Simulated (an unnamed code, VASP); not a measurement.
# Ga2B3As5 in VASP and in the unnamed code

The input INCAR:

```
PREC = Accurate
ENCUT = 520
EDIFF = 1E-6
ISMEAR = 0
SIGMA = 0.1
LREAL = False
LASPH = True
NELM = 60
ALGO = Normal
ISIF = 2
LWAVE = False
LCHARG = False
GGA = PE
NBANDS = 41
```

Contents of KPOINTS:

```
Automatic mesh
0
Gamma
  6 6 6
```

The input POSCAR:

```
Ga2B3As5
1.0
   -1.8517826500      1.8517826500     13.0940807000
    1.8517826500     -1.8517826500     13.0940807000
    1.8517826500      1.8517826500    -13.0940807000
Ga B As
2 3 5
Direct
    0.7000000000      0.7000000000      0.0000000000
    0.3000000000      0.3000000000      0.0000000000
    0.9000000000      0.9000000000      0.0000000000
    0.5000000000      0.5000000000      0.0000000000
    0.1000000000      0.1000000000      0.0000000000
    0.2500000000      0.7500000000      0.5000000000
    0.8500000000      0.3500000000      0.5000000000
    0.4500000000      0.9500000000      0.5000000000
    0.0500000000      0.5500000000      0.5000000000
    0.6500000000      0.1500000000      0.5000000000
```

Input for the unnamed code:

```yaml
crystal:
  lattice:
    - [-1.85178265, 1.85178265, 13.0940807]
    - [1.85178265, -1.85178265, 13.0940807]
    - [1.85178265, 1.85178265, -13.0940807]
  atoms:
    - { symbol: Ga, position: [0.7, 0.7, 0.0] }
    - { symbol: Ga, position: [0.3, 0.3, 0.0] }
    - { symbol: B, position: [0.9, 0.9, 0.0] }
    - { symbol: B, position: [0.5, 0.5, 0.0] }
    - { symbol: B, position: [0.1, 0.1, 0.0] }
    - { symbol: As, position: [0.25, 0.75, 0.5] }
    - { symbol: As, position: [0.85, 0.35, 0.5] }
    - { symbol: As, position: [0.45, 0.95, 0.5] }
    - { symbol: As, position: [0.05, 0.55, 0.5] }
    - { symbol: As, position: [0.65, 0.15, 0.5] }
basis:
  ecutwfc: 420
kpoints:
  mp_grid: { grid: [6, 6, 6] }
hamiltonian:
  xc: pbe
scf:
  occupations: { method: gaussian, width: 0.1 }
  lower_state_search: "off"
output:
  forces: true
  stress: true
  eigenvalues: true
```

Alike in both runs: task single point; functional PBE; k mesh 6 × 6 × 6; occupations gaussian, width 0.1 eV; no spin polarisation.

```csv
,VASP,unnamed code
version,VASP 6.6.1,unnamed code
potentials or method,"VASP PAW PBE potentials, release 64 (Ga_d, B, As)","scalar-relativistic, plane waves, PAW"
plane-wave cutoff (eV),520,420
valence electrons in the cell,60,110
```

```csv
,VASP,unnamed code,unnamed code less VASP
gap on the k mesh at the Fermi level (eV),1.06,1.07,+0.005
least direct gap on the mesh (eV),1.06,1.07,+0.005
pressure (GPa),1.4,1.2,-0.22
"traceless stress, the component that is largest in VASP (GPa)",-0.44,-0.44,+0.004
rms of the force components (eV/Å),1.005,1.001,-0.0031
```

Atom by atom the forces differ by 0.004 eV/Å (rms over components). VASP's potentials hold 60 valence electrons a cell and the unnamed code's 110, so a difference there can come from the potentials and not from the codes.

Time and hardware:

- unnamed code: 17 s of wall time on 4 threads of an AMD EPYC (Zen 3), started by `dft run input.yaml --threads 4 --pin off --max-ram 8192MiB --backend cpu --events-out ev --progress --plain --runs-dir out`.

Each run was timed once on a host shared with other jobs, which can slow it. A run may also have computed things that aren't shown. The unnamed code was a development build. These times show the scale of the cost.
